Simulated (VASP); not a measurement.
GaP (GaP (110), 1 layers): single point with PBE

GaP (GaP (110), 1 layers), a slab with vacuum:

```xyz
2
Lattice="3.8933 0.0000 0.0000 0.0000 5.5060 0.0000 0.0000 0.0000 16.0000" Properties=species:S:1:pos:R:3 pbc="T T T"
Ga    0.9733    0.6882    8.0000
P     2.9200    4.8177    8.0000
```

- Program: VASP 6.6.1
- Task: single point
- Functional: PBE
- Potentials or basis: VASP PAW PBE potentials, release 64 (Ga_d, P)
- Cutoff: 520 eV
- k mesh: 8 × 6 × 1
- Occupations: fermi-dirac, width 0.02 eV
- Spin: no spin polarisation

```json
{
 "Largest force": "1.781 eV/Å",
 "Band gap on the k mesh": "zero (filled and empty bands touch)"
}
```

Forces in eV/Å, atoms in the order of the input:
```
Ga   0.000 -1.781  0.031
P    0.000  1.781 -0.031
```

Levels at points of the mesh, in eV from the Fermi level:
```csv
k point,band 6,band 7,band 8,band 9,band 10,band 11,band 12,band 13
"(0.00, 0.00, 0.00)",-9.94,-3.52,-1.17,-0.89,0.22,3.36,3.63,4.15
"(0.50, 0.00, 0.00)",-8.83,-5.79,-1.25,0.03,0.12,2.26,4.19,4.83
"(0.00, 0.50, 0.00)",-9.89,-4.05,-1.04,-0.85,1.59,2.95,3.04,5.09
"(0.50, 0.50, 0.00)",-8.80,-5.71,-1.65,-0.53,0.08,2.43,6.15,6.53
```

It took 3.1 min on 1 thread of AMD EPYC 7R13 Processor (Zen 3), with other jobs on the host, peak memory 0.42 GiB.
